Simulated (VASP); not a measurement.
# Tm (P6_3/mmc) in VASP: further runs

Runs on Tm. Level: PBEsol. Tasks: single point.

All numbers are computed with VASP 6.6.1; they aren't measurements. Logs are shortened: lines on timing, memory, paths and dates and some standing lists are left out, and cuts for length are marked.

**1. The cell of the first run**

Symmetry: P6_3/mmc, No. 194, hexagonal system. The conventional cell has a = 3.538 Å, b = 3.538 Å, c = 5.555 Å, α = 90.00°, β = 90.00°, γ = 120.00°. Tm (site symmetry -6m2) has 12 Tm at 3.45 to 3.54 Å within 4.5 Å.

**2. Single point, PBEsol**

The input, INCAR:

```
ALGO     = All            # electronic algorithm
EDIFF    = 1E-6           # SCF threshold, eV
ENCUT    = 690            # plane-wave cutoff, eV
GGA      = PS             # functional
GGA_COMPAT= F            
ISEARCH  = 1            
ISIF     = 2              # what is computed and relaxed
ISMEAR   = -1             # smearing method
KPAR     = 4            
LASPH    = T              # aspherical terms in the spheres
LCHARG   = F              # write CHGCAR
LMAXMIX  = 6              # l up to which the mixer works
LREAL    = F              # projectors in reciprocal space
LWAVE    = F              # write WAVECAR
NBANDS   = 30             # bands
NELM     = 300            # most SCF steps
PREC     = Accurate       # precision mode
SIGMA    = 0.05           # smearing width, eV
```

The input, KPOINTS:

```
k-points
0
Gamma
  9 9 5
```

The input, POSCAR:

```
Tm
1.0
    3.5375000000      0.0000000000      0.0000000000
   -1.7687500000      3.0635648659      0.0000000000
    0.0000000000      0.0000000000      5.5546000000
Tm
2
Direct
    0.6666666667      0.3333333333      0.7500000000
    0.3333333333      0.6666666667      0.2500000000
```

Potentials or basis: VASP PAW PBE potentials, release 64 (Tm).

The run is started by

```bash
$ cat potpaw_PBE.64/Tm/POTCAR > POTCAR
$ mpirun -np 4 vasp_std > vasp.out
```

OUTCAR:

```text
EDIFF = 1E-6
   ENCUT = 690
   GGA = PS
   ISIF = 2
   ISMEAR = -1
   LASPH = T
   LREAL = F
   NELM = 300
   PREC = Accurate

 ion  position               nearest neighbor table
   1  0.667  0.333  0.750-   2 3.45   2 3.45   2 3.45   2 3.45   2 3.45   2 3.45
   2  0.333  0.667  0.250-   1 3.45   1 3.45   1 3.45   1 3.45   1 3.45   1 3.45

  LATTYP: Found a hexagonal cell.
 ALAT       =     3.5375000000
 C/A-ratio  =     1.5702049470

  Lattice vectors:

 A1 = (   3.5375000000,   0.0000000000,   0.0000000000)
 A2 = (  -1.7687500000,   3.0635648659,   0.0000000000)
 A3 = (   0.0000000000,   0.0000000000,   5.5546000000)

Analysis of symmetry for initial positions (statically):
=====================================================================
 Subroutine PRICEL returns:
 Original cell was already a primitive cell.

 Routine SETGRP: Setting up the symmetry group for a
 hexagonal supercell.

 Subroutine GETGRP returns: Found 24 space group operations
 (whereof 12 operations were pure point group operations)
 out of a pool of 24 trial point group operations.

The static configuration has the point symmetry D_3d.
 The point group associated with its full space group is D_6h.

Analysis of symmetry for dynamics (positions and initial velocities):
=====================================================================
 Subroutine PRICEL returns:
 Original cell was already a primitive cell.

 Routine SETGRP: Setting up the symmetry group for a
 hexagonal supercell.

 Subroutine GETGRP returns: Found 24 space group operations
 (whereof 12 operations were pure point group operations)
 out of a pool of 24 trial point group operations.

The dynamic configuration has the point symmetry D_3d.
 The point group associated with its full space group is D_6h.

 Subroutine INISYM returns: Found 24 space group operations
 (whereof 12 operations are pure point group operations),
 and found     1 'primitive' translations

----------------------------------------------------------------------------------------

                                     Primitive cell

  volume of cell :      60.1972

  direct lattice vectors                    reciprocal lattice vectors
     3.537500000  0.000000000  0.000000000     0.282685512  0.163208557  0.000000000
    -1.768750000  3.063564866  0.000000000     0.000000000  0.326417113  0.000000000
     0.000000000  0.000000000  5.554600000     0.000000000  0.000000000  0.180030965

  length of vectors
[... 71 lines left out ...]
   NGXF,Y,Z  is equivalent  to a cutoff of  28.20, 28.20, 28.73 a.u.
 SYSTEM =  unknown system
   PREC   = accura    normal or accurate (medium, high low for compatibility)
   ISTART =      0    job   : 0-new  1-cont  2-samecut
   ICHARG =      2    charge: 1-file 2-atom 10-const
   ISPIN  =      1    spin polarized calculation?
   LNONCOLLINEAR =      F non collinear calculations
   LSORBIT =      F    spin-orbit coupling
   LASPH  =      T    aspherical Exc in radial PAW
   ENCUT  =  690.0 eV  50.71 Ry    7.12 a.u.   7.58  7.58 11.90*2*pi/ulx,y,z
   NELM   =    300;   NELMIN=  2; NELMDL= -5     # of ELM steps
   EDIFF  = 0.1E-05   stopping-criterion for ELM
   LREAL  =      F    real-space projection
[... 7 lines left out ...]
   TEBEG  =    0.0;   TEEND  =   0.0 temperature during run
   PSTRESS=    0.0 pullay stress
   NELECT =      46.0000    total number of electrons
   NUPDOWN=      -1.0000    fix difference up-down
   EMIN   =  10.00;   EMAX   =-10.00  energy-range for DOS
   EFERMI =   0.00;   METHOD = LEGACY
   ISMEAR =    -1;   SIGMA  =   0.05  broadening in eV -4-tet -1-fermi 0-gaus
   EFERMI_NEDOS =   21; number of points for ismear=-14 and -15
   IALGO  =     58    algorithm
   IMIX   =      4    mixing-type and parameters
     AMIX     =   0.40;   BMIX     =  1.00
     AMIX_MAG =   1.60;   BMIX_MAG =  1.00
  volume/ion in A,a.u.               =      30.10       203.12
  Fermi-wavevector in a.u.,A,eV,Ry     =   1.496702  2.828357 30.478640  2.240117
  Thomas-Fermi vector in A             =   2.608685
   LORBIT       =      0    0 simple, 1 ext, 2 COOP (PROOUT), +10 PAW based schemes
   GGA     = PS    functional components
   LHFCALC =     F    Hartree Fock is set to
   AEXX    =    0.0000 exact exchange contribution
   IVDW    =     0    specifies the selected vdW correction
   LEPSILON=     F    determine dielectric tensor
   LRPA    =     F    only Hartree local field effects (RPA)
 non-spin polarized calculation
  energy-cutoff  :      690.00
  volume of cell :       60.20
 maximum number of plane-waves:      2495
   NGX = 15   NGY = 15   NGZ = 23

 number of electron      46.0000009 magnetization

 Free energy of the ion-electron system (eV)
  ---------------------------------------------------
  ext. energy  EPLUGINS =         0.00000000
  ---------------------------------------------------
  free energy    TOTEN  =        -8.32196693 eV

  energy without entropy =       -8.05234064  energy(sigma->0) =       -8.18715378

 E-fermi :   2.0187     XC(G=0): -10.3982

 val. band max:        1.9929595717   @ k =   0.3333   0.1111   0.2000
 cond. band min:       2.0412642085   @ k =   0.3333   0.2222   0.4000
 fundamental gap:      0.0483046369
 Fermi energy:         2.0186855962

 k-point     1 :       0.0000    0.0000    0.0000
  band No.  band energies     occupation
      1     -47.7066      2.00000
      2     -47.6523      2.00000
      3     -21.4693      2.00000
      4     -20.8678      2.00000
      5     -20.8678      2.00000
      6     -20.7585      2.00000
[... 781 lines left out ...]
     29       5.5737      0.00000
     30       8.1957      0.00000

 [... further k-points ...]

------------------------ aborting loop because EDIFF is reached ----------------------------------------

  FORCE on cell =-STRESS in cart. coord.  units (eV):
  Direction    XX          YY          ZZ          XY          YZ          ZX
  --------------------------------------------------------------------------------------
  -------------------------------------------------------------------------------------
  Total       -0.0176625     -0.0176625      1.0113718      0.0000000     -0.0000000      0.0000000
  in kB       -0.4700949     -0.4700949     26.9181442      0.0000000     -0.0000000      0.0000000
  external PRESSURE =       8.6593181 kB  Pullay stress =       0.0000000 kB

 VOLUME and BASIS-vectors are now :
 -----------------------------------------------------------------------------
  energy-cutoff  :      690.00
  volume of cell :       60.20
      direct lattice vectors                 reciprocal lattice vectors
     3.537500000  0.000000000  0.000000000     0.282685512  0.163208557  0.000000000
    -1.768750000  3.063564866  0.000000000     0.000000000  0.326417113  0.000000000
     0.000000000  0.000000000  5.554600000     0.000000000  0.000000000  0.180030965

 POSITION                                       TOTAL-FORCE (eV/Angst)
 -----------------------------------------------------------------------------------
      1.76875      1.02119      4.16595        -0.000000     -0.000000      0.000000
     -0.00000      2.04238      1.38865         0.000000      0.000000     -0.000000
 -----------------------------------------------------------------------------------
    total drift:                               -0.000000      0.000000     -0.000000

  FREE ENERGIE OF THE ION-ELECTRON SYSTEM (eV)
  ---------------------------------------------------
  free  energy   TOTEN  =        -8.3219669294 eV

  energy  without entropy=       -8.0523555823  energy(sigma->0) =       -8.18716126
```

stdout:

```text
POSCAR found type information on POSCAR Tm
 POSCAR found :  1 types and       2 ions
 scaLAPACK will be used
 -----------------------------------------------------------------------------
[... 101 lines left out ...]
 gam= 0.000 g(H,U,f)=  0.755E-04 0.352E-04 0.121E-04 ort(H,U,f) = 0.248E-04-0.209E-04-0.756E-05
 gam= 0.000 trial= 0.298  step=  0.1712 mean=  0.2979
 gam= 0.922 g(H,U,f)=  0.530E-04 0.497E-04 0.105E-04 ort(H,U,f) = 0.309E-04-0.220E-04-0.503E-05
 gam= 0.922 trial= 0.285  step=  0.2521 mean=  0.2852
 gam= 0.700 g(H,U,f)=  0.291E-04 0.373E-04 0.129E-04 ort(H,U,f) = 0.450E-04-0.364E-04-0.118E-04
 gam= 0.700 trial= 0.282  step=  0.4966 mean=  0.2819
 gam= 0.565 g(H,U,f)=  0.396E-04 0.423E-05 0.931E-06 ort(H,U,f) =
```

Run time: 2 min. Hardware: 4 MPI ranks of Intel Xeon Platinum 8488C (Sapphire Rapids), shared host; peak memory 0.33 GiB.

Results:

* Free energy: -8.3220 eV
* Pressure: 0.9 GPa
* Band gap on the k mesh: zero (bands 23 and 24 overlap by 0.42 eV)

Levels at points of the mesh, in eV from the Fermi level:
```
           k point  band 22  band 23  band 24  band 25  band 26  band 27
(0.00, 0.00, 0.00)    -0.09    -0.05    -0.05     1.50     2.97     2.97
```

Caveat: the PAW data sets were made with another functional, which shifts forces and pressure a little; spin-orbit coupling is left out, which moves the levels of the heavy elements; semilocal functionals describe open f shells poorly, which spoils levels, moments and volumes. Spin polarisation is off, so any magnetic state and its effect on volume and gap are missing.

**3. Single point, PBEsol**

The input, INCAR:

```
SYSTEM = Tm
PREC = Accurate
ENCUT = 690
EDIFF = 1E-6
ISMEAR = -1
SIGMA = 0.05
LREAL = .False.
LASPH = .True.
NELM = 300
ALGO = All
ISIF = 2
LWAVE = .False.
LCHARG = .True.
GGA = PS
LVHAR = .True.
NBANDS = 30
GGA_COMPAT = .False.
LMAXMIX = 6
ISEARCH = 1
KPAR = 4
```

The input, KPOINTS:

```
regular mesh
0
Gamma
  7 7 4
  0 0 0
```

POSCAR is that of step 2.

Potentials or basis: VASP PAW PBE potentials, release 64 (Tm).

The run is started by

```bash
$ cat potpaw_PBE.64/Tm/POTCAR > POTCAR
$ mpirun -np 4 vasp_std > vasp.out
```

Wall time 73 s (4 MPI ranks of AMD EPYC 9R45 (Zen 5), shared host); peak memory 0.26 GiB.

It converged, with:

| Property | Result |
| --- | --- |
| Free energy | -8.3272 eV |
| Pressure | 0.7 GPa |
| Band gap on the k mesh | zero (bands 23 and 24 overlap by 0.15 eV) |

Stress tensor (GPa, compression positive):
```
-0.24  0.00  0.00
 0.00 -0.24  0.00
 0.00  0.00  2.47
```

Levels at points of the mesh, in eV from the Fermi level:
```csv
k point,band 20,band 21,band 22,band 23,band 24,band 25,band 26,band 27,band 28,band 29
"(0.00, 0.00, 0.00)",-0.17,-0.09,-0.09,-0.06,-0.05,1.49,2.97,2.97,3.41,3.77
"(0.00, 0.00, 0.50)",-0.08,-0.08,-0.08,-0.06,-0.06,1.97,1.97,2.87,2.87,2.87
```

Caveat: the PAW data sets were made with another functional, which shifts forces and pressure a little; spin-orbit coupling is left out, which moves the levels of the heavy elements; semilocal functionals describe open f shells poorly, which spoils levels, moments and volumes. Spin polarisation is off, so any magnetic state and its effect on volume and gap are missing.

The gap in the log of VASP goes by the Fermi energy; the results here count the filled bands.